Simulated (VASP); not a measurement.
# CoSi2 (Fm-3m) in VASP: a series of runs

CoSi2 is run at these levels: PBEsol; tasks: single point.

Everything below comes from runs of VASP 6.6.1. Logs are shortened: lines on timing, memory, paths and dates and some standing lists are left out, and cuts for length are marked.

## Step 1: The cell of the first run

Symmetry: Fm-3m, No. 225, cubic system. The conventional cell has a = 5.417 Å, b = 5.417 Å, c = 5.417 Å, α = 90.00°, β = 90.00°, γ = 90.00°. Within 3.1 Å of Co (site symmetry m-3m) lie 8 Si at 2.35 Å. Within 3.1 Å of Si (site symmetry -43m) lie 4 Co at 2.35 Å and 6 Si at 2.71 Å.

## Step 2: Single point, PBEsol (13.24 Å³/atom)

The input, INCAR:

```
SYSTEM = CoSi2
PREC     = Accurate       ! precision mode
ENCUT    = 520            ! plane-wave cutoff, eV
EDIFF    = 1E-6           ! SCF threshold, eV
ISMEAR   = 0              ! smearing method
SIGMA    = 0.1            ! smearing width, eV
LREAL    = .FALSE.        ! projectors in reciprocal space
LASPH    = .TRUE.         ! aspherical terms in the spheres
NELM     = 80             ! most SCF steps
ALGO     = Normal         ! electronic algorithm
ISIF     = 2              ! what is computed and relaxed
LWAVE    = .FALSE.        ! write WAVECAR
LCHARG   = .FALSE.        ! write CHGCAR
GGA      = PS             ! functional
NBANDS   = 16             ! bands
```

The input, KPOINTS:

```
regular mesh
0
G
  14 14 14
  0 0 0
```

The input, POSCAR:

```
CoSi2
1.0
    0.0000000000      2.7083347654      2.7083347654
    2.7083347654      0.0000000000      2.7083347654
    2.7083347654      2.7083347654      0.0000000000
Co Si
1 2
Direct
    0.0000000000      0.0000000000      0.0000000000
    0.2500000000      0.2500000000      0.2500000000
    0.7500000000      0.7500000000      0.7500000000
```

Potentials or basis: VASP PAW PBE potentials, release 64 (Co, Si).

Launch:

```
$ cat potpaw_PBE.64/Co/POTCAR potpaw_PBE.64/Si/POTCAR > POTCAR
$ mpirun -np 1 vasp_std > vasp.out
```

OUTCAR:

```text
SYSTEM = CoSi2
   PREC = Accurate
   ENCUT = 520
   EDIFF = 1E-6
   ISMEAR = 0
   LREAL = .FALSE.
   LASPH = .TRUE.
   NELM = 80
   ISIF = 2
   GGA = PS

 ion  position               nearest neighbor table
   1  0.000  0.000  0.000-   3 2.35   3 2.35   3 2.35   2 2.35   3 2.35   2 2.35   2 2.35   2 2.35

   2  0.250  0.250  0.250-   1 2.35   1 2.35   1 2.35   1 2.35   3 2.71   3 2.71   3 2.71   3 2.71
                             3 2.71   3 2.71
   3  0.750  0.750  0.750-   1 2.35   1 2.35   1 2.35   1 2.35   2 2.71   2 2.71   2 2.71   2 2.71
                             2 2.71   2 2.71

  LATTYP: Found a face centered cubic cell.
 ALAT       =     5.4166695308

  Lattice vectors:

 A1 = (   0.0000000000,   2.7083347654,   2.7083347654)
 A2 = (   2.7083347654,   0.0000000000,   2.7083347654)
 A3 = (   2.7083347654,   2.7083347654,   0.0000000000)

Analysis of symmetry for initial positions (statically):
=====================================================================
 Subroutine PRICEL returns:
 Original cell was already a primitive cell.

 Routine SETGRP: Setting up the symmetry group for a
 face centered cubic supercell.

 Subroutine GETGRP returns: Found 48 space group operations
 (whereof 48 operations were pure point group operations)
 out of a pool of 48 trial point group operations.

The static configuration has the point symmetry O_h .

Analysis of symmetry for dynamics (positions and initial velocities):
=====================================================================
 Subroutine PRICEL returns:
 Original cell was already a primitive cell.

 Routine SETGRP: Setting up the symmetry group for a
 face centered cubic supercell.

 Subroutine GETGRP returns: Found 48 space group operations
 (whereof 48 operations were pure point group operations)
 out of a pool of 48 trial point group operations.

The dynamic configuration has the point symmetry O_h .

 Subroutine INISYM returns: Found 48 space group operations
 (whereof 48 operations are pure point group operations),
 and found     1 'primitive' translations

----------------------------------------------------------------------------------------

                                     Primitive cell

  volume of cell :      39.7317

  direct lattice vectors                    reciprocal lattice vectors
     0.000000000  2.708334765  2.708334765    -0.184615287  0.184615287  0.184615287
     2.708334765  0.000000000  2.708334765     0.184615287 -0.184615287  0.184615287
     2.708334765  2.708334765  0.000000000     0.184615287  0.184615287 -0.184615287

  length of vectors
     3.830163757  3.830163757  3.830163757     0.319763057  0.319763057  0.319763057

  position of ions in fractional coordinates (direct lattice)
     0.000000000  0.000000000  0.000000000
     0.250000000  0.250000000  0.250000000
     0.750000000  0.750000000  0.750000000

  ion indices of the primitive-cell ions
   primitive index   ion index
                 1           1
                 2           2
                 3           3

----------------------------------------------------------------------------------------

 KPOINTS: regular mesh

Automatic generation of k-mesh.
 Grid dimensions read from file:
 generate k-points for:   14   14   14

 Generating k-lattice:

  Cartesian coordinates                     Fractional coordinates (reciprocal lattice)
    -0.013186806  0.013186806  0.013186806     0.071428571  0.000000000  0.000000000
     0.013186806 -0.013186806  0.013186806     0.000000000  0.071428571  0.000000000
     0.013186806  0.013186806 -0.013186806     0.000000000  0.000000000  0.071428571

  Length of vectors
     0.022840218  0.022840218  0.022840218

  Shift w.r.t. Gamma in fractional coordinates (k-lattice)
     0.000000000  0.000000000  0.000000000

 Subroutine IBZKPT returns following result:
 ===========================================

 Found    104 irreducible k-points:

 Following reciprocal coordinates:
            Coordinates               Weight
  0.000000  0.000000  0.000000      1.000000
  0.071429  0.000000  0.000000      8.000000
  0.142857  0.000000  0.000000      8.000000
  0.214286  0.000000  0.000000      8.000000
  0.285714  0.000000  0.000000      8.000000
  0.357143  0.000000  0.000000      8.000000
[... 16 lines left out ...]
  0.214286  0.142857  0.000000     24.000000
  0.285714  0.142857  0.000000     24.000000
 [... further k-points ...]
   k-points           NKPTS =    104   k-points in BZ     NKDIM =    104   number of bands    NBANDS=     16
   number of dos      NEDOS =    301   number of ions     NIONS =      3
   total plane-waves  NPLWV =  21952
   dimension x,y,z NGX =    28 NGY =   28 NGZ =   28
   dimension x,y,z NGXF=    56 NGYF=   56 NGZF=   56
   ions per type =               1   2
   NGX,Y,Z   is equivalent  to a cutoff of  12.15, 12.15, 12.15 a.u.
   NGXF,Y,Z  is equivalent  to a cutoff of  24.31, 24.31, 24.31 a.u.
 SYSTEM =  CoSi2
   PREC   = accura    normal or accurate (medium, high low for compatibility)
   ISTART =      0    job   : 0-new  1-cont  2-samecut
   ICHARG =      2    charge: 1-file 2-atom 10-const
   ISPIN  =      1    spin polarized calculation?
   LNONCOLLINEAR =      F non collinear calculations
   LSORBIT =      F    spin-orbit coupling
   LASPH  =      T    aspherical Exc in radial PAW
   ENCUT  =  520.0 eV  38.22 Ry    6.18 a.u.   7.12  7.12  7.12*2*pi/ulx,y,z
   NELM   =     80;   NELMIN=  2; NELMDL= -5     # of ELM steps
   EDIFF  = 0.1E-05   stopping-criterion for ELM
   LREAL  =      F    real-space projection
   EDIFFG = 0.1E-04   stopping-criterion for IOM
   NSW    =      0    number of steps for IOM
   IBRION =     -1    ionic relax: 0-MD 1-quasi-New 2-CG
   NFREE  =      0    steps in history (QN), initial steepest desc. (CG)
   ISIF   =      2    stress and relaxation
   ISYM   =      2    0-nonsym 1-usesym 2-fastsym
   POTIM  = 0.5000    time-step for ionic-motion
   TEBEG  =    0.0;   TEEND  =   0.0 temperature during run
   PSTRESS=    0.0 pullay stress
   NELECT =      17.0000    total number of electrons
   NUPDOWN=      -1.0000    fix difference up-down
   EMIN   =  10.00;   EMAX   =-10.00  energy-range for DOS
   EFERMI =   0.00;   METHOD = LEGACY
   ISMEAR =     0;   SIGMA  =   0.10  broadening in eV -4-tet -1-fermi 0-gaus
   EFERMI_NEDOS =   21; number of points for ismear=-14 and -15
   IALGO  =     38    algorithm
   IMIX   =      4    mixing-type and parameters
     AMIX     =   0.40;   BMIX     =  1.00
     AMIX_MAG =   1.60;   BMIX_MAG =  1.00
  volume/ion in A,a.u.               =      13.24        89.37
  Fermi-wavevector in a.u.,A,eV,Ry     =   1.233613  2.331190 20.705346  1.521800
  Thomas-Fermi vector in A             =   2.368336
   LORBIT       =      0    0 simple, 1 ext, 2 COOP (PROOUT), +10 PAW based schemes
   GGA     = PS    functional components
   LHFCALC =     F    Hartree Fock is set to
   AEXX    =    0.0000 exact exchange contribution
   IVDW    =     0    specifies the selected vdW correction
   LEPSILON=     F    determine dielectric tensor
   LRPA    =     F    only Hartree local field effects (RPA)
 non-spin polarized calculation
 Gauss-broadening in eV      SIGMA  =   0.10
  energy-cutoff  :      520.00
  volume of cell :       39.73
 maximum number of plane-waves:      1090
   NGX = 15   NGY = 15   NGZ = 15

 number of electron      16.9999992 magnetization

 Free energy of the ion-electron system (eV)
  ---------------------------------------------------
  ext. energy  EPLUGINS =         0.00000000
  ---------------------------------------------------
  free energy    TOTEN  =       -20.91218250 eV

  energy without entropy =      -20.90682676  energy(sigma->0) =      -20.90950463

 E-fermi :   9.5616     XC(G=0): -11.7019

 val. band max:        9.5594032247   @ k =   0.4286   0.2143   0.0714
 cond. band min:       9.5869222164   @ k =   0.3571   0.0714   0.0000
 fundamental gap:      0.0275189918
 Fermi energy:         9.5616208529

 k-point     1 :       0.0000    0.0000    0.0000
  band No.  band energies     occupation
      1      -3.3117      2.00000
      2       5.6162      2.00000
      3       5.6162      2.00000
      4       5.6162      2.00000
      5       7.7531      2.00000
      6       7.7531      2.00000
[... 8 lines left out ...]
     15      15.0649      0.00000
     16      15.0649      0.00000

 k-point     2 :       0.0714    0.0000    0.0000
  band No.  band energies     occupation
      1      -3.2361      2.00000
      2       5.4139      2.00000
      3       5.6431      2.00000
      4       5.6431      2.00000
      5       7.7301      2.00000
      6       7.7301      2.00000
[... 8 lines left out ...]
     15      14.8323      0.00000
     16      14.9205      0.00000

 k-point     3 :       0.1429    0.0000    0.0000
  band No.  band energies     occupation
      1      -3.0103      2.00000
      2       4.8705      2.00000
      3       5.7193      2.00000
      4       5.7193      2.00000
      5       7.6742      2.00000
      6       7.6742      2.00000
[... 8 lines left out ...]
     15      14.8302      0.00000
     16      15.3390      0.00000

 k-point     4 :       0.2143    0.0000    0.0000
  band No.  band energies     occupation
      1      -2.6374      2.00000
      2       4.0956      2.00000
      3       5.8297      2.00000
      4       5.8297      2.00000
      5       7.6216      2.00000
      6       7.6216      2.00000
[... 8 lines left out ...]
     15      15.6169      0.00000
     16      16.3472      0.00000
[... 324 lines left out ...]
 k-point    22 :       0.1429    0.1429    0.0000
  band No.  band energies     occupation
      1      -2.9099      2.00000
      2       4.9497      2.00000
      3       5.6337      2.00000
      4       5.6337      2.00000
      5       7.3637      2.00000
      6       7.8499      2.00000
[... 8 lines left out ...]
     15      15.9128      0.00000
     16      15.9128      0.00000

 k-point    23 :       0.2143    0.1429    0.0000
  band No.  band energies     occupation
      1      -2.6363      2.00000
      2       4.5087      2.00000
      3       5.6690      2.00000
      4       5.7080      2.00000
      5       7.1431      2.00000
      6       7.8845      2.00000
[... 8 lines left out ...]
     15      16.7540      0.00000
     16      16.8450      0.00000

 k-point    24 :       0.2857    0.1429    0.0000
  band No.  band energies     occupation
      1      -2.2184      2.00000
      2       3.8137      2.00000
      3       5.7446      2.00000
      4       5.8186      2.00000
      5       6.9405      2.00000
      6       7.9182      2.00000
[... 8 lines left out ...]
     15      17.7375      0.00000
     16      17.9416      0.00000

 [... further k-points ...]

------------------------ aborting loop because EDIFF is reached ----------------------------------------

  FORCE on cell =-STRESS in cart. coord.  units (eV):
  Direction    XX          YY          ZZ          XY          YZ          ZX
  --------------------------------------------------------------------------------------
  -------------------------------------------------------------------------------------
  Total       -2.4609826     -2.4609826     -2.4609826     -0.0000000     -0.0000000      0.0000000
  in kB      -99.2389352    -99.2389352    -99.2389352     -0.0000000     -0.0000000      0.0000000
  external PRESSURE =     -99.2389352 kB  Pullay stress =       0.0000000 kB

 VOLUME and BASIS-vectors are now :
 -----------------------------------------------------------------------------
  energy-cutoff  :      520.00
  volume of cell :       39.73
      direct lattice vectors                 reciprocal lattice vectors
     0.000000000  2.708334765  2.708334765    -0.184615287  0.184615287  0.184615287
     2.708334765  0.000000000  2.708334765     0.184615287 -0.184615287  0.184615287
     2.708334765  2.708334765  0.000000000     0.184615287  0.184615287 -0.184615287

 POSITION                                       TOTAL-FORCE (eV/Angst)
 -----------------------------------------------------------------------------------
      0.00000      0.00000      0.00000         0.000000     -0.000000     -0.000000
      1.35417      1.35417      1.35417         0.000000     -0.000000     -0.000000
      4.06250      4.06250      4.06250        -0.000000      0.000000      0.000000
 -----------------------------------------------------------------------------------
    total drift:                               -0.000000     -0.000000      0.000000

  FREE ENERGIE OF THE ION-ELECTRON SYSTEM (eV)
  ---------------------------------------------------
  free  energy   TOTEN  =       -20.9121824953 eV

  energy  without entropy=      -20.9068267628  energy(sigma->0) =      -20.90950463
```

Wall time 39 s (1 thread of AMD EPYC 9R14 (Zen 4), shared host); peak memory 0.17 GiB.

What came out:

```
Free energy            : -20.9122 eV
Pressure               : -9.9 GPa
Band gap on the k mesh : zero (an odd number of electrons rules out a gap without spin polarisation)
```

Caveat: the cell stands under tension; the PAW data sets were made with another functional, which shifts forces and pressure a little; the run has no spin polarisation.

## Step 3: Single point, PBEsol (13.74 Å³/atom)

This run uses another cell than the first one, of 13.74 Å³/atom.

The input, INCAR:

```
PREC = Accurate
ENCUT = 520
EDIFF = 1E-7
ISMEAR = 0
SIGMA = 0.1
LREAL = False
LASPH = True
NELM = 100
ALGO = Normal
ISIF = 2
LWAVE = False
LCHARG = False
GGA = PS
NBANDS = 16
```

The input, KPOINTS:

```
Automatic mesh
0
Gamma
  14 14 14
```

The input, POSCAR:

```
CoSi2
1.0
    0.0000000000      2.7419821160      2.7419821160
    2.7419821160      0.0000000000      2.7419821160
    2.7419821160      2.7419821160      0.0000000000
Co Si
1 2
Direct
    0.0000000000      0.0000000000      0.0000000000
    0.2500000000      0.2500000000      0.2500000000
    0.7500000000      0.7500000000      0.7500000000
```

Potentials or basis: VASP PAW PBE potentials, release 64 (Co, Si).

Launch:

```
$ cat potpaw_PBE.64/Co/POTCAR potpaw_PBE.64/Si/POTCAR > POTCAR
$ mpirun -np 1 vasp_std > vasp.out
```

Wall time 60 s (1 thread of AMD EPYC 9R14 (Zen 4), shared host); peak memory 0.18 GiB.

It converged, with:

| Item | Value |
| --- | --- |
| Free energy | -20.7958 eV |
| Pressure | -14.9 GPa |
| Band gap on the k mesh | zero (an odd number of electrons rules out a gap without spin polarisation) |

Levels at points of the mesh, in eV from the Fermi level:
```csv
k point,band 7,band 8,band 9,band 10,band 11,band 12
"(0.00, 0.00, 0.00)",0.11,3.15,3.15,3.15,3.39,3.39
"(0.50, 0.00, 0.00)",-1.46,-0.43,-0.43,2.41,3.20,3.20
"(0.50, 0.50, 0.00)",-1.80,-1.74,-1.19,1.29,2.83,8.50
```

Caveat: the cell stands under tension; the PAW data sets were made with another functional, which shifts forces and pressure a little; the run has no spin polarisation.
